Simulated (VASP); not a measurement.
# Li26SnF27 (a cell with a defect) in VASP: electric field gradients with PBE

Aim: the electric field gradients of Li26SnF27 (a cell with a defect) with PBE.

All numbers are computed with VASP 6.6.1; they aren't measurements. Logs are shortened: lines on timing, memory, paths and dates and some standing lists are left out, and cuts for length are marked.

## 1. The cell of the first run

The cell holds a defect, 54 atoms: a = 8.545 Å, b = 8.545 Å, c = 8.545 Å, α = 60.00°, β = 60.00°, γ = 60.00°.

## 2. Electric field gradients, PBE

Contents of INCAR:

```
SYSTEM = Li26SnF27
PREC = Accurate
ENCUT = 520
EDIFF = 1E-8
ISMEAR = -1
SIGMA = 0.01
LREAL = Auto
LASPH = .TRUE.
NELM = 60
ALGO = Normal
ISIF = 2
LWAVE = .FALSE.
LCHARG = .FALSE.
GGA = PE
LEFG = .TRUE.
NELECT = 280.0
NBANDS = 174
```

Contents of KPOINTS:

```
regular mesh
0
G
  3 3 3
  0 0 0
```

Contents of POSCAR:

```
Li26SnF27
1.0
    0.0000000000      6.0420000000      6.0420000000
    6.0420000000      0.0000000000      6.0420000000
    6.0420000000      6.0420000000      0.0000000000
Sn Li F
1 26 27
Direct
    0.0000000000      0.0000000000      0.0000000000
    0.0000000000      0.0000000000      0.3333333333
    0.0000000000      0.0000000000      0.6666666667
    0.0000000000      0.3333333333      0.0000000000
    0.0000000000      0.3333333333      0.3333333333
    0.0000000000      0.3333333333      0.6666666667
    0.0000000000      0.6666666667      0.0000000000
    0.0000000000      0.6666666667      0.3333333333
    0.0000000000      0.6666666667      0.6666666667
    0.3333333333      0.0000000000      0.0000000000
    0.3333333333      0.0000000000      0.3333333333
    0.3333333333      0.0000000000      0.6666666667
    0.3333333333      0.3333333333      0.0000000000
    0.3333333333      0.3333333333      0.3333333333
    0.3333333333      0.3333333333      0.6666666667
    0.3333333333      0.6666666667      0.0000000000
    0.3333333333      0.6666666667      0.3333333333
    0.3333333333      0.6666666667      0.6666666667
    0.6666666667      0.0000000000      0.0000000000
    0.6666666667      0.0000000000      0.3333333333
    0.6666666667      0.0000000000      0.6666666667
    0.6666666667      0.3333333333      0.0000000000
    0.6666666667      0.3333333333      0.3333333333
    0.6666666667      0.3333333333      0.6666666667
    0.6666666667      0.6666666667      0.0000000000
    0.6666666667      0.6666666667      0.3333333333
    0.6666666667      0.6666666667      0.6666666667
    0.1666666667      0.1666666667      0.1666666667
    0.1666666667      0.1666666667      0.5000000000
    0.1666666667      0.1666666667      0.8333333333
    0.1666666667      0.5000000000      0.1666666667
    0.1666666667      0.5000000000      0.5000000000
    0.1666666667      0.5000000000      0.8333333333
    0.1666666667      0.8333333333      0.1666666667
    0.1666666667      0.8333333333      0.5000000000
    0.1666666667      0.8333333333      0.8333333333
    0.5000000000      0.1666666667      0.1666666667
    0.5000000000      0.1666666667      0.5000000000
    0.5000000000      0.1666666667      0.8333333333
    0.5000000000      0.5000000000      0.1666666667
    0.5000000000      0.5000000000      0.5000000000
    0.5000000000      0.5000000000      0.8333333333
    0.5000000000      0.8333333333      0.1666666667
    0.5000000000      0.8333333333      0.5000000000
    0.5000000000      0.8333333333      0.8333333333
    0.8333333333      0.1666666667      0.1666666667
    0.8333333333      0.1666666667      0.5000000000
    0.8333333333      0.1666666667      0.8333333333
    0.8333333333      0.5000000000      0.1666666667
    0.8333333333      0.5000000000      0.5000000000
    0.8333333333      0.5000000000      0.8333333333
    0.8333333333      0.8333333333      0.1666666667
    0.8333333333      0.8333333333      0.5000000000
    0.8333333333      0.8333333333      0.8333333333
```

Potentials or basis: VASP PAW PBE potentials, release 64 (Sn_d, Li_sv, F).

Run with:

```sh
$ cat potpaw_PBE.64/Sn_d/POTCAR potpaw_PBE.64/Li_sv/POTCAR potpaw_PBE.64/F/POTCAR > POTCAR
$ mpirun -np 1 vasp_std > vasp.out
```

OUTCAR:

```text
SYSTEM = Li26SnF27
   PREC = Accurate
   ENCUT = 520
   EDIFF = 1E-8
   ISMEAR = -1
   LREAL = Auto
   LASPH = .TRUE.
   NELM = 60
   ISIF = 2
   GGA = PE
   NELECT = 280.0

 ion  position               nearest neighbor table
   1  0.000  0.000  0.000-  30 2.01  34 2.01  36 2.01  46 2.01  48 2.01  52 2.01  10 2.85  12 2.85
                            16 2.85  19 2.85  20 2.85  22 2.85   2 2.85   3 2.85   4 2.85   6 2.85
   2  0.000  0.000  0.333-  34 2.01  46 2.01  35 2.01  28 2.01  47 2.01  53 2.01   1 2.85
   3  0.000  0.000  0.667-  36 2.01  48 2.01  29 2.01  47 2.01  35 2.01  54 2.01   1 2.85
   4  0.000  0.333  0.000-  30 2.01  46 2.01  33 2.01  28 2.01  49 2.01  51 2.01   1 2.85
   5  0.000  0.333  0.333-  28 2.01  47 2.01  49 2.01  29 2.01  31 2.01  50 2.01
   6  0.000  0.333  0.667-  29 2.01  30 2.01  48 2.01  51 2.01  50 2.01  32 2.01   1 2.85
   7  0.000  0.667  0.000-  36 2.01  52 2.01  31 2.01  49 2.01  33 2.01  54 2.01   1 2.85
   8  0.000  0.667  0.333-  31 2.01  34 2.01  52 2.01  53 2.01  32 2.01  50 2.01   1 2.85
   9  0.000  0.667  0.667-  54 2.01  35 2.01  33 2.01  51 2.01  53 2.01  32 2.01
  10  0.333  0.000  0.000-  30 2.01  34 2.01  28 2.01  39 2.01  43 2.01  45 2.01   1 2.85
  11  0.333  0.000  0.333-  28 2.01  35 2.01  43 2.01  37 2.01  29 2.01  44 2.01
  12  0.333  0.000  0.667-  29 2.01  30 2.01  36 2.01  45 2.01  44 2.01  38 2.01   1 2.85
  13  0.333  0.333  0.000-  28 2.01  33 2.01  39 2.01  37 2.01  31 2.01  42 2.01
  14  0.333  0.333  0.333-  29 2.01  31 2.01  37 2.01  32 2.01  38 2.01  40 2.01
  15  0.333  0.333  0.667-  30 2.01  32 2.01  33 2.01  38 2.01  39 2.01  41 2.01
  16  0.333  0.667  0.000-  31 2.01  34 2.01  36 2.01  45 2.01  42 2.01  40 2.01   1 2.85
  17  0.333  0.667  0.333-  34 2.01  32 2.01  35 2.01  40 2.01  43 2.01  41 2.01
  18  0.333  0.667  0.667-  36 2.01  35 2.01  33 2.01  42 2.01  44 2.01  41 2.01
[... 34 lines left out ...]
  53  0.833  0.833  0.500-  27 2.01  20 2.01   8 2.01   2 2.01  21 2.01   9 2.01
  54  0.833  0.833  0.833-   9 2.01  21 2.01  25 2.01  19 2.01   7 2.01   3 2.01

  LATTYP: Found a face centered cubic cell.
 ALAT       =    12.0840000000

  Lattice vectors:

 A1 = (   0.0000000000,   6.0420000000,   6.0420000000)
 A2 = (   6.0420000000,   0.0000000000,   6.0420000000)
 A3 = (   6.0420000000,   6.0420000000,   0.0000000000)

Analysis of symmetry for initial positions (statically):
=====================================================================
 Subroutine PRICEL returns:
 Original cell was already a primitive cell.

 Routine SETGRP: Setting up the symmetry group for a
 face centered cubic supercell.

 Subroutine GETGRP returns: Found 48 space group operations
 (whereof 48 operations were pure point group operations)
 out of a pool of 48 trial point group operations.

The static configuration has the point symmetry O_h .

Analysis of symmetry for dynamics (positions and initial velocities):
=====================================================================
 Subroutine PRICEL returns:
 Original cell was already a primitive cell.

 Routine SETGRP: Setting up the symmetry group for a
 face centered cubic supercell.

 Subroutine GETGRP returns: Found 48 space group operations
 (whereof 48 operations were pure point group operations)
 out of a pool of 48 trial point group operations.

The dynamic configuration has the point symmetry O_h .

 Subroutine INISYM returns: Found 48 space group operations
 (whereof 48 operations are pure point group operations),
 and found     1 'primitive' translations

----------------------------------------------------------------------------------------

                                     Primitive cell

  volume of cell :     441.1357

  direct lattice vectors                    reciprocal lattice vectors
     0.000000000  6.042000000  6.042000000    -0.082754055  0.082754055  0.082754055
     6.042000000  0.000000000  6.042000000     0.082754055 -0.082754055  0.082754055
     6.042000000  6.042000000  0.000000000     0.082754055  0.082754055 -0.082754055

  length of vectors
     8.544678344  8.544678344  8.544678344     0.143334228  0.143334228  0.143334228

  position of ions in fractional coordinates (direct lattice)
     0.000000000  0.000000000  0.000000000
     0.000000000  0.000000000  0.333333333
     0.000000000  0.000000000  0.666666667
[... 176 lines left out ...]
   IALGO  =     38    algorithm
   IMIX   =      4    mixing-type and parameters
     AMIX     =   0.40;   BMIX     =  1.00
     AMIX_MAG =   1.60;   BMIX_MAG =  1.00
  volume/ion in A,a.u.               =       8.17        55.13
  Fermi-wavevector in a.u.,A,eV,Ry     =   1.406922  2.658698 26.931786  1.979430
  Thomas-Fermi vector in A             =   2.529234
   LORBIT       =      0    0 simple, 1 ext, 2 COOP (PROOUT), +10 PAW based schemes
   GGA     = PE    functional components
   LHFCALC =     F    Hartree Fock is set to
   AEXX    =    0.0000 exact exchange contribution
   IVDW    =     0    specifies the selected vdW correction
   LEPSILON=     F    determine dielectric tensor
   LRPA    =     F    only Hartree local field effects (RPA)
 non-spin polarized calculation
  energy-cutoff  :      520.00
  volume of cell :      441.14
 maximum number of plane-waves:     11935
   NGX = 31   NGY = 31   NGZ = 31

 number of electron     280.0000005 magnetization

 Free energy of the ion-electron system (eV)
  ---------------------------------------------------
  ext. energy  EPLUGINS =         0.00000000
  ---------------------------------------------------
  free energy    TOTEN  =      -256.04619208 eV

  energy without entropy =     -256.04619208  energy(sigma->0) =     -256.04619208

 E-fermi :   5.4672     XC(G=0): -10.1499

 val. band max:        5.0652697451   @ k =  -0.3333   0.3333   0.0000
 cond. band min:       8.6413256319   @ k =   0.3333   0.0000   0.0000
 fundamental gap:      3.5760558868
 Fermi energy:         5.4672136015

 k-point     1 :       0.0000    0.0000    0.0000
  band No.  band energies     occupation
      1     -41.5561      2.00000
      2     -41.5356      2.00000
      3     -41.5356      2.00000
      4     -41.5356      2.00000
      5     -41.5342      2.00000
      6     -41.5342      2.00000
[... 609 lines left out ...]
    151      11.4594      0.00000
    152      11.4604      0.00000
 [bands above 152 left out]

------------------------ aborting loop because EDIFF is reached ----------------------------------------

  FORCE on cell =-STRESS in cart. coord.  units (eV):
  Direction    XX          YY          ZZ          XY          YZ          ZX
  --------------------------------------------------------------------------------------
  -------------------------------------------------------------------------------------
  Total       24.3383712     24.3383712     24.3383712      0.0000000     -0.0000000      0.0000000
  in kB       88.3954549     88.3954549     88.3954549      0.0000000     -0.0000000      0.0000000
  external PRESSURE =      88.3954549 kB  Pullay stress =       0.0000000 kB

 VOLUME and BASIS-vectors are now :
 -----------------------------------------------------------------------------
  energy-cutoff  :      520.00
  volume of cell :      441.14
      direct lattice vectors                 reciprocal lattice vectors
     0.000000000  6.042000000  6.042000000    -0.082754055  0.082754055  0.082754055
     6.042000000  0.000000000  6.042000000     0.082754055 -0.082754055  0.082754055
     6.042000000  6.042000000  0.000000000     0.082754055  0.082754055 -0.082754055

 POSITION                                       TOTAL-FORCE (eV/Angst)
 -----------------------------------------------------------------------------------
      0.00000      0.00000      0.00000        -0.000000      0.000000     -0.000000
      2.01400      2.01400      0.00000         0.640925      0.640925     -0.000000
      4.02800      4.02800      0.00000        -0.640925     -0.640925     -0.000000
      2.01400      0.00000      2.01400         0.640925      0.000000      0.640925
      4.02800      2.01400      2.01400         0.031578     -0.031578     -0.031578
      6.04200      4.02800      2.01400        -0.000000     -0.640925      0.640925
[... 46 lines left out ...]
      8.05600      8.05600     10.07000        -0.159368     -0.159368      0.159368
     10.07000     10.07000     10.07000         0.159368      0.159368      0.159368
 -----------------------------------------------------------------------------------
    total drift:                               -0.000000     -0.000000      0.000000

  FREE ENERGIE OF THE ION-ELECTRON SYSTEM (eV)
  ---------------------------------------------------
  free  energy   TOTEN  =      -256.0461920848 eV

  energy  without entropy=     -256.0461920848  energy(sigma->0) =     -256.04619208

 Electric field gradients (V/A^2)
---------------------------------------------------------------------
 ion       V_xx      V_yy      V_zz      V_xy      V_xz      V_yz
---------------------------------------------------------------------
   1       0.000     0.000    -0.000     0.002     0.002     0.002
   2       0.296     0.296    -0.591     0.312     0.003     0.003
   3       0.296     0.296    -0.591     0.312     0.003     0.003
   4       0.296    -0.591     0.296     0.003     0.312     0.003
   5      -0.003     0.001     0.001     0.019     0.019    -0.015
   6      -0.597     0.298     0.298     0.005     0.005    -0.304
[... 46 lines left out ...]
  53       0.001     0.001    -0.002     3.108    -3.104    -3.104
  54      -0.000    -0.000    -0.000     3.110     3.110     3.110
---------------------------------------------------------------------

 Electric field gradients after diagonalization (V/A^2)
 (convention: |V_zz| > |V_xx| > |V_yy|)
----------------------------------------------------------------------
 ion       V_xx      V_yy      V_zz     asymmetry (V_yy - V_xx)/ V_zz
----------------------------------------------------------------------
   1      -0.002    -0.002     0.004       0.000
   2      -0.591    -0.016     0.608       0.946
   3      -0.591    -0.016     0.608       0.946
   4      -0.591    -0.016     0.608       0.946
   5       0.019     0.016    -0.036       0.090
   6      -0.597    -0.005     0.602       0.982
[... 46 lines left out ...]
  53      -3.107    -3.104     6.211       0.000
  54      -3.110    -3.110     6.220       0.000
----------------------------------------------------------------------

           NMR quadrupolar parameters

 Cq : quadrupolar parameter    Cq=e*Q*V_zz/h
 eta: asymmetry parameters     (V_yy - V_xx)/ V_zz
 Q  : nuclear electric quadrupole moment in mb (millibarn)
----------------------------------------------------------------------
 ion       Cq(MHz)       eta       Q (mb)
----------------------------------------------------------------------
   1       0.000       0.000       1.000
   2       0.001       0.946       1.000
   3       0.001       0.946       1.000
   4       0.001       0.946       1.000
   5      -0.000       0.090       1.000
   6       0.001       0.982       1.000
[... 46 lines left out ...]
  53       0.015       0.000       1.000
  54       0.015       0.000       1.000
----------------------------------------------------------------------
```

It took 19 min on 1 thread of Intel Xeon (Emerald Rapids), shared host; peak memory 0.67 GiB.

Results:

```yaml
Free_energy: -256.0462 eV
Largest_force: 4.662 eV/Å
Largest_electric_field_gradient_by_atom: Sn +0.0; Li +0.6, -0.0, +0.4 (each value once); F +6.2, -7.0, +5.6, +0.0 (each value once) V/Å²
```

Forces in eV/Å, atoms in the order of the input:
```
Sn   0.000  0.000  0.000
Li   0.641  0.641  0.000
Li  -0.641 -0.641  0.000
Li   0.641  0.000  0.641
Li   0.032 -0.032 -0.032
Li   0.000 -0.641  0.641
Li  -0.641  0.000 -0.641
Li   0.000  0.641 -0.641
Li  -0.032  0.032  0.032
Li   0.000  0.641  0.641
Li  -0.032  0.032 -0.032
Li  -0.641  0.000  0.641
Li  -0.032 -0.032  0.032
Li   0.032  0.032  0.032
Li   0.000  0.000  0.419
Li  -0.641  0.641  0.000
Li   0.000  0.419  0.000
Li  -0.419  0.000  0.000
Li   0.000 -0.641 -0.641
Li   0.641  0.000 -0.641
Li   0.032 -0.032  0.032
Li   0.641 -0.641  0.000
Li   0.419  0.000  0.000
Li   0.000 -0.419  0.000
Li   0.032  0.032 -0.032
Li   0.000  0.000 -0.419
Li  -0.032 -0.032 -0.032
F   -0.159 -0.159 -0.159
F    0.159  0.159 -0.159
F    0.000  0.000  4.662
F    0.159 -0.159  0.159
F    0.000 -0.061 -0.061
F    0.061  0.000 -0.061
F    0.000  4.662  0.000
F    0.061 -0.061  0.000
F   -4.662  0.000  0.000
F   -0.159  0.159  0.159
F   -0.061  0.000 -0.061
F    0.000  0.061 -0.061
F   -0.061 -0.061  0.000
F    0.000  0.000  0.000
F    0.061  0.061  0.000
F    0.000 -0.061  0.061
F    0.061  0.000  0.061
F    0.159 -0.159 -0.159
F    4.662  0.000  0.000
F   -0.061  0.061  0.000
F    0.000 -4.662  0.000
F   -0.061  0.000  0.061
F    0.000  0.061  0.061
F   -0.159  0.159 -0.159
F    0.000  0.000 -4.662
F   -0.159 -0.159  0.159
F    0.159  0.159  0.159
```

Electric field gradients, principal values (V/Å²):
```
 atom   least  middle  greatest (by size)
 1 Sn  -0.002  -0.002               0.004
 2 Li  -0.016  -0.591               0.608
 3 Li  -0.016  -0.591               0.608
 4 Li  -0.016  -0.591               0.608
 5 Li   0.016   0.019              -0.036
 6 Li  -0.005  -0.597               0.602
 7 Li  -0.016  -0.591               0.608
 8 Li  -0.005  -0.597               0.602
 9 Li   0.016   0.019              -0.036
10 Li  -0.016  -0.591               0.608
11 Li   0.016   0.019              -0.036
12 Li  -0.005  -0.597               0.602
13 Li   0.016   0.019              -0.036
14 Li   0.013   0.013              -0.026
15 Li  -0.178  -0.183               0.361
16 Li  -0.005  -0.597               0.602
17 Li  -0.178  -0.183               0.361
18 Li  -0.178  -0.183               0.361
19 Li  -0.016  -0.591               0.608
20 Li  -0.005  -0.597               0.602
21 Li   0.016   0.019              -0.036
22 Li  -0.005  -0.597               0.602
23 Li  -0.178  -0.183               0.361
24 Li  -0.178  -0.183               0.361
25 Li   0.016   0.019              -0.036
26 Li  -0.178  -0.183               0.361
27 Li   0.013   0.013              -0.026
 28 F  -3.110  -3.110               6.220
 29 F  -3.104  -3.107               6.211
 30 F   3.514   3.518              -7.031
 31 F  -3.104  -3.107               6.211
 32 F  -2.671  -2.962               5.634
 33 F  -2.675  -2.967               5.642
 34 F   3.514   3.518              -7.031
 35 F  -2.675  -2.967               5.642
 36 F   3.514   3.518              -7.031
 37 F  -3.104  -3.107               6.211
 38 F  -2.671  -2.962               5.634
 39 F  -2.675  -2.967               5.642
 40 F  -2.671  -2.962               5.634
 41 F  -0.006  -0.006               0.012
 42 F  -2.671  -2.962               5.634
 43 F  -2.675  -2.967               5.642
 44 F  -2.671  -2.962               5.634
 45 F  -3.104  -3.107               6.211
 46 F   3.514   3.518              -7.031
 47 F  -2.675  -2.967               5.642
 48 F   3.514   3.518              -7.031
 49 F  -2.675  -2.967               5.642
 50 F  -2.671  -2.962               5.634
 51 F  -3.104  -3.107               6.211
 52 F   3.514   3.518              -7.031
 53 F  -3.104  -3.107               6.211
 54 F  -3.110  -3.110               6.220
```

Caveat: the cell carries a net charge on a neutralising background, which shifts energy and pressure; the cell is charged against a uniform background, so pressure and absolute levels hang on convention; the cutoff is under 1.25 times the usual one of these potentials, so pressure, stress and relaxed cells hold a basis-set (Pulay) error; without QUAD_EFG the Cq values of the log hold for a quadrupole moment of 1 mb, not for the nuclei; spin-orbit coupling is left out, which moves the levels of the heavy elements.
